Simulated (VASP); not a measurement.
# Li in VASP: relaxation of the atoms with PBE

Aim: the relaxation of the atoms of Li with PBE.

Program: VASP 6.6.1. These are calculated values, not measurements. Logs are shortened: lines on timing, memory, paths and dates and some standing lists are left out, and cuts for length are marked.

**1. The cell of the first run**

The cell holds a slab with vacuum, 7 atoms: a = 3.500 Å, b = 3.500 Å, c = 30.500 Å, α = 90.00°, β = 90.00°, γ = 90.00°.

**2. Relaxation of the atoms, PBE**

The input, INCAR:

```
PREC     = Accurate       # precision mode
ENCUT    = 520            # plane-wave cutoff, eV
EDIFF    = 1E-6           # SCF threshold, eV
ISMEAR   = 0              # smearing method
SIGMA    = 0.1            # smearing width, eV
LREAL    = False          # projectors in reciprocal space
LASPH    = True           # aspherical terms in the spheres
NELM     = 80             # most SCF steps
ALGO     = Normal         # electronic algorithm
ISIF     = 2              # what is computed and relaxed
LWAVE    = False          # write WAVECAR
LCHARG   = False          # write CHGCAR
LDIPOL   = True         
IDIPOL   = 3            
DIPOL    = 0.5 0.5 0.500
GGA      = PE             # functional
IBRION   = 2              # ionic algorithm
NSW      = 60             # ionic steps
EDIFFG   = -0.04          # ionic threshold
```

The input, KPOINTS:

```
Automatic mesh
0
Gamma
  7 7 1
```

The input, POSCAR:

```
Li
1.0
    3.5000000000      0.0000000000      0.0000000000
    0.0000000000      3.5000000000      0.0000000000
    0.0000000000      0.0000000000     30.5000002100
Li
7
Selective dynamics
Direct
    0.5000000000      0.5000000000      0.3278688502  F F F
    0.0000000000      0.0000000000      0.3852459001  F F F
    0.5000000000      0.5000000000      0.4426229501  F F F
    0.0000000000      0.0000000000      0.5000000000  T T T
    0.5000000000      0.5000000000      0.5573770499  T T T
    0.0000000000      0.0000000000      0.6147540999  T T T
    0.5000000000      0.5000000000      0.6721311498  T T T
```

Potentials or basis: VASP PAW PBE potentials, release 64 (Li_sv).

On the command line:

```console
cat potpaw_PBE.64/Li_sv/POTCAR > POTCAR
mpirun -np 1 vasp_std > vasp.out
```

OUTCAR:

```text
PREC = Accurate
   ENCUT = 520
   EDIFF = 1E-6
   ISMEAR = 0
   LREAL = False
   LASPH = True
   NELM = 80
   ISIF = 2
   GGA = PE
   IBRION = 2
   NSW = 60
   EDIFFG = -0.04

 ion  position               nearest neighbor table
   1  0.500  0.500  0.328-
   2  0.000  0.000  0.385-
   3  0.500  0.500  0.443-
   4  0.000  0.000  0.500-
   5  0.500  0.500  0.557-
   6  0.000  0.000  0.615-
   7  0.500  0.500  0.672-

  LATTYP: Found a simple tetragonal cell.
 ALAT       =     3.5000000000
 C/A-ratio  =     8.7142857743

  Lattice vectors:

 A1 = (   3.5000000000,   0.0000000000,   0.0000000000)
 A2 = (   0.0000000000,   3.5000000000,   0.0000000000)
 A3 = (   0.0000000000,   0.0000000000,  30.5000002100)

Analysis of symmetry for initial positions (statically):
=====================================================================
 Subroutine PRICEL returns:
 Original cell was already a primitive cell.

 Routine SETGRP: Setting up the symmetry group for a
 simple tetragonal supercell.

 Subroutine GETGRP returns: Found 16 space group operations
 (whereof 16 operations were pure point group operations)
 out of a pool of 16 trial point group operations.

The static configuration has the point symmetry D_4h.

Analysis of symmetry for dynamics (positions and initial velocities):
=====================================================================
 Subroutine PRICEL returns:
 Original cell was already a primitive cell.

 Routine SETGRP: Setting up the symmetry group for a
 simple tetragonal supercell.

 Subroutine GETGRP returns: Found 16 space group operations
 (whereof 16 operations were pure point group operations)
 out of a pool of 16 trial point group operations.

The dynamic configuration has the point symmetry D_4h.

Analysis of constrained symmetry for selective dynamics:
=====================================================================
 Subroutine PRICEL returns:
 Original cell was already a primitive cell.

 Routine SETGRP: Setting up the symmetry group for a
 simple tetragonal supercell.

 Subroutine GETGRP returns: Found  8 space group operations
 (whereof  8 operations were pure point group operations)
 out of a pool of 16 trial point group operations.

The constrained configuration has the point symmetry C_4v.

 Subroutine INISYM returns: Found  8 space group operations
 (whereof  8 operations are pure point group operations),
 and found     1 'primitive' translations

----------------------------------------------------------------------------------------

                                     Primitive cell

  volume of cell :     373.6250

  direct lattice vectors                    reciprocal lattice vectors
     3.500000000  0.000000000  0.000000000     0.285714286  0.000000000  0.000000000
     0.000000000  3.500000000  0.000000000     0.000000000  0.285714286  0.000000000
     0.000000000  0.000000000 30.500000210     0.000000000  0.000000000  0.032786885

  length of vectors
     3.500000000  3.500000000 30.500000210     0.285714286  0.285714286  0.032786885

  position of ions in fractional coordinates (direct lattice)
     0.500000000  0.500000000  0.327868850
     0.000000000  0.000000000  0.385245900
     0.500000000  0.500000000  0.442622950
     0.000000000  0.000000000  0.500000000
     0.500000000  0.500000000  0.557377050
     0.000000000  0.000000000  0.614754100
     0.500000000  0.500000000  0.672131150

  ion indices of the primitive-cell ions
   primitive index   ion index
                 1           1
                 2           2
                 3           3
                 4           4
                 5           5
                 6           6
                 7           7

----------------------------------------------------------------------------------------

 KPOINTS: Automatic mesh

Automatic generation of k-mesh.
 Grid dimensions read from file:
 generate k-points for:    7    7    1

 Generating k-lattice:

  Cartesian coordinates                     Fractional coordinates (reciprocal lattice)
     0.040816327  0.000000000  0.000000000     0.142857143  0.000000000  0.000000000
     0.000000000  0.040816327  0.000000000     0.000000000  0.142857143  0.000000000
     0.000000000  0.000000000  0.032786885     0.000000000  0.000000000  1.000000000

  Length of vectors
     0.040816327  0.040816327  0.032786885

  Shift w.r.t. Gamma in fractional coordinates (k-lattice)
     0.000000000  0.000000000  0.000000000

 Subroutine IBZKPT returns following result:
 ===========================================

 Found     10 irreducible k-points:

 Following reciprocal coordinates:
            Coordinates               Weight
  0.000000  0.000000  0.000000      1.000000
  0.142857  0.000000  0.000000      4.000000
  0.285714  0.000000  0.000000      4.000000
  0.428571  0.000000  0.000000      4.000000
  0.142857  0.142857  0.000000      4.000000
  0.285714  0.142857  0.000000      8.000000
  0.428571  0.142857  0.000000      8.000000
  0.285714  0.285714  0.000000      4.000000
  0.428571  0.285714  0.000000      8.000000
  0.428571  0.428571  0.000000      4.000000
   k-points           NKPTS =     10   k-points in BZ     NKDIM =     10   number of bands    NBANDS=     14
   number of dos      NEDOS =    301   number of ions     NIONS =      7
   total plane-waves  NPLWV = 188160
   dimension x,y,z NGX =    28 NGY =   28 NGZ =  240
   dimension x,y,z NGXF=    56 NGYF=   56 NGZF=  480
   ions per type =               7
   NGX,Y,Z   is equivalent  to a cutoff of  13.30, 13.30, 13.08 a.u.
   NGXF,Y,Z  is equivalent  to a cutoff of  26.60, 26.60, 26.16 a.u.
 SYSTEM =  unknown system
   PREC   = accura    normal or accurate (medium, high low for compatibility)
   ISTART =      0    job   : 0-new  1-cont  2-samecut
   ICHARG =      2    charge: 1-file 2-atom 10-const
   ISPIN  =      1    spin polarized calculation?
   LNONCOLLINEAR =      F non collinear calculations
   LSORBIT =      F    spin-orbit coupling
   LASPH  =      T    aspherical Exc in radial PAW
   ENCUT  =  520.0 eV  38.22 Ry    6.18 a.u.   6.51  6.51 56.71*2*pi/ulx,y,z
   NELM   =     80;   NELMIN=  2; NELMDL= -5     # of ELM steps
   EDIFF  = 0.1E-05   stopping-criterion for ELM
   LREAL  =      F    real-space projection
   EDIFFG = -.4E-01   stopping-criterion for IOM
   NSW    =     60    number of steps for IOM
   IBRION =      2    ionic relax: 0-MD 1-quasi-New 2-CG
   NFREE  =      1    steps in history (QN), initial steepest desc. (CG)
   ISIF   =      2    stress and relaxation
   ISYM   =      2    0-nonsym 1-usesym 2-fastsym
   POTIM  = 0.5000    time-step for ionic-motion
   TEBEG  =    0.0;   TEEND  =   0.0 temperature during run
   PSTRESS=    0.0 pullay stress
   NELECT =      21.0000    total number of electrons
   NUPDOWN=      -1.0000    fix difference up-down
   EMIN   =  10.00;   EMAX   =-10.00  energy-range for DOS
   EFERMI =   0.00;   METHOD = LEGACY
   ISMEAR =     0;   SIGMA  =   0.10  broadening in eV -4-tet -1-fermi 0-gaus
   EFERMI_NEDOS =   21; number of points for ismear=-14 and -15
   IALGO  =     38    algorithm
   IMIX   =      4    mixing-type and parameters
     AMIX     =   0.40;   BMIX     =  1.00
     AMIX_MAG =   1.60;   BMIX_MAG =  1.00
  volume/ion in A,a.u.               =      53.38       360.19
  Fermi-wavevector in a.u.,A,eV,Ry     =   0.627099  1.185045  5.350530  0.393253
  Thomas-Fermi vector in A             =   1.688581
   LORBIT       =      0    0 simple, 1 ext, 2 COOP (PROOUT), +10 PAW based schemes
   GGA     = PE    functional components
   LHFCALC =     F    Hartree Fock is set to
   AEXX    =    0.0000 exact exchange contribution
   IVDW    =     0    specifies the selected vdW correction
   LEPSILON=     F    determine dielectric tensor
   LRPA    =     F    only Hartree local field effects (RPA)
 conjugate gradient relaxation of ions
 non-spin polarized calculation
 Gauss-broadening in eV      SIGMA  =   0.10
  energy-cutoff  :      520.00
  volume of cell :      373.63
 maximum number of plane-waves:     10193
 NGX is ok and might be reduce to    28

--------------------------------------- Ionic step        1  -------------------------------------------

 number of electron      21.0000050 magnetization

 Free energy of the ion-electron system (eV)
  ---------------------------------------------------
  ext. energy  EPLUGINS =         0.00000000
  ---------------------------------------------------
  free energy    TOTEN  =       -12.59664513 eV

  energy without entropy =      -12.58354256  energy(sigma->0) =      -12.59009385

------------------------ aborting loop because EDIFF is reached ----------------------------------------

  FORCE on cell =-STRESS in cart. coord.  units (eV):
  Direction    XX          YY          ZZ          XY          YZ          ZX
  --------------------------------------------------------------------------------------
  -------------------------------------------------------------------------------------
  Total       -1.1944991     -1.1944991     -0.7124009      0.0000000      0.0000000      0.0000000
  in kB       -5.1222465     -5.1222465     -3.0549147      0.0000000      0.0000000      0.0000000
  external PRESSURE =      -4.4331359 kB  Pullay stress =       0.0000000 kB
[... 104 lines left out ...]
  FREE ENERGIE OF THE ION-ELECTRON SYSTEM (eV)
  ---------------------------------------------------
  free  energy   TOTEN  =       -12.5983505523 eV

  energy  without entropy=      -12.5854158819  energy(sigma->0) =      -12.59188322

 dipolmoment           0.000000      0.000000      0.000440 electrons x Angstroem

--------------------------------------- Ionic step        4  -------------------------------------------

 number of electron      21.0000049 magnetization

 dipolmoment           0.000000      0.000000     -0.001077 electrons x Angstroem

 Free energy of the ion-electron system (eV)
  ---------------------------------------------------
  ext. energy  EPLUGINS =         0.00000000
  ---------------------------------------------------
  free energy    TOTEN  =       -12.60000422 eV

  energy without entropy =      -12.58731497  energy(sigma->0) =      -12.59365959

 E-fermi :  -1.5029     XC(G=0):  -3.3892

 val. band max:       -1.5079316864   @ k =   0.4286   0.0000   0.0000
 cond. band min:      -1.4232444916   @ k =   0.1429   0.1429   0.0000
 fundamental gap:      0.0846871949
 Fermi energy:        -1.5028807716

 k-point     1 :       0.0000    0.0000    0.0000
  band No.  band energies     occupation
      1     -48.9666      2.00000
      2     -48.9395      2.00000
      3     -48.1808      2.00000
      4     -48.1777      2.00000
      5     -48.1352      2.00000
      6     -48.1145      2.00000
      7     -48.0881      2.00000
      8      -4.8869      2.00000
      9      -4.5012      2.00000
     10      -3.7834      2.00000
     11      -2.8424      2.00000
     12      -1.8087      1.99998
     13      -0.8027      0.00000
     14       0.3252      0.00000
[... 138 lines left out ...]
  band No.  band energies     occupation
      1     -48.9644      2.00000
      2     -48.9372      2.00000
      3     -48.1776      2.00000
      4     -48.1746      2.00000
      5     -48.1328      2.00000
      6     -48.1114      2.00000
      7     -48.0884      2.00000
      8      -1.6480      1.95984
      9      -1.2071      0.00003
     10      -0.9930      0.00000
     11      -0.4969      0.00000
     12      -0.4096      0.00000
     13       0.4222      0.00000
     14       0.5566      0.00000

------------------------ aborting loop because EDIFF is reached ----------------------------------------

 vacuum level on the upper side and lower side of the slab       (xc-potential included)        -0.235        -0.226

  FORCE on cell =-STRESS in cart. coord.  units (eV):
  Direction    XX          YY          ZZ          XY          YZ          ZX
  --------------------------------------------------------------------------------------
  -------------------------------------------------------------------------------------
  Total       -1.2004847     -1.2004847     -0.7253806      0.0000000     -0.0000000      0.0000000
  in kB       -5.1479140     -5.1479140     -3.1105743      0.0000000     -0.0000000      0.0000000
  external PRESSURE =      -4.4688008 kB  Pullay stress =       0.0000000 kB

 VOLUME and BASIS-vectors are now :
 -----------------------------------------------------------------------------
  energy-cutoff  :      520.00
  volume of cell :      373.63
      direct lattice vectors                 reciprocal lattice vectors
     3.500000000  0.000000000  0.000000000     0.285714286  0.000000000  0.000000000
     0.000000000  3.500000000  0.000000000     0.000000000  0.285714286  0.000000000
     0.000000000  0.000000000 30.500000210     0.000000000  0.000000000  0.032786885
[... 13 lines left out ...]
  FREE ENERGIE OF THE ION-ELECTRON SYSTEM (eV)
  ---------------------------------------------------
  free  energy   TOTEN  =       -12.6000042178 eV

  energy  without entropy=      -12.5873149690  energy(sigma->0) =      -12.59365959

 reached required accuracy - stopping structural energy minimisation

 vacuum level on the upper side and lower side of the slab         1.292         1.298
```

Run time: 4.2 min. Hardware: 1 thread of Intel Xeon 8481C, shared host; peak memory 0.46 GiB.

Results:

```
Free energy               : -12.6000 eV
Energy gained by relaxing : 0.5 meV/atom
Ionic steps               : 4
Band gap on the k mesh    : zero (an odd number of electrons rules out a gap without spin polarisation)
```

Step by step:
| step | energy change (eV) | largest force on free atoms (eV/Å) | pressure (GPa) |
| --- | --- | --- | --- |
| 1 | 0.0000 | 0.0998 | -0.44 |
| 2 | -0.0005 | 0.0941 | -0.44 |
| 3 | -0.0017 | 0.0752 | -0.44 |
| 4 | -0.0034 | 0.0395 | -0.45 |

Final structure:
```cif
data_structure
_symmetry_space_group_name_H-M 'P 1'
_symmetry_Int_Tables_number 1
_cell_length_a 3.5000
_cell_length_b 3.5000
_cell_length_c 30.5000
_cell_angle_alpha 90.000
_cell_angle_beta 90.000
_cell_angle_gamma 90.000
_cell_volume 373.63
loop_
_atom_site_label
_atom_site_type_symbol
_atom_site_fract_x
_atom_site_fract_y
_atom_site_fract_z
_atom_site_occupancy
Li1 Li 0.50000 0.50000 0.32787 1
Li2 Li 0.00000 0.00000 0.38525 1
Li3 Li 0.50000 0.50000 0.44262 1
Li4 Li 0.00000 0.00000 0.50000 1
Li5 Li 0.50000 0.50000 0.55728 1
Li6 Li 0.00000 0.00000 0.61318 1
Li7 Li 0.50000 0.50000 0.67229 1
```

Levels at points of the mesh, in eV from the Fermi level:
```tsv
k point	band 9	band 10	band 11	band 12	band 13	band 14
(0.00, 0.00, 0.00)	-3.00	-2.28	-1.34	-0.31	0.70	1.83
```

Caveat: the cutoff is under 1.25 times the usual one of these potentials, so pressure, stress and relaxed cells hold a basis-set (Pulay) error.

The gap in the log of VASP goes by the Fermi energy; the results here count the filled bands.